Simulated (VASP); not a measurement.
AlAs (zincblende type), 2 atoms in the cell. It takes space group F-43m (No. 216, cubic). Conventional cell: a = 5.731 Å, b = 5.731 Å, c = 5.731 Å, α = 90.00°, β = 90.00°, γ = 90.00°. Within 3.3 Å of Al (site symmetry -43m) lie 4 As at 2.48 Å. As (site symmetry -43m) has 4 Al at 2.48 Å within 3.3 Å. 

* Program: VASP 6.6.1
* Task: single point
* Functional: PBE
* Potentials or basis: VASP PAW PBE potentials, release 64 (Al, As)
* Cutoff: 500 eV
* k mesh: 12 × 12 × 12
* Occupations: fermi-dirac, width 0.05 eV
* Spin: no spin polarisation
* Dipole correction: no
* Further INCAR settings: ALGO = Normal; EDIFF = 1e-06; NBANDS = 11

Potentials or basis: VASP PAW PBE potentials, release 64 (Al, As).

Launch:

```console
$ cat potpaw_PBE.64/Al/POTCAR potpaw_PBE.64/As/POTCAR > POTCAR
$ mpirun -np 1 vasp_std > vasp.out
```

Hardware: 1 thread of Intel Xeon 8259CL, with other jobs on the host.

Task: How long does it take, and how much memory?

Result: Wall time 45 s on 1 thread of Intel Xeon 8259CL (shared host), peak memory 0.19 GiB. Counts: scf iterations 12, k points 72.
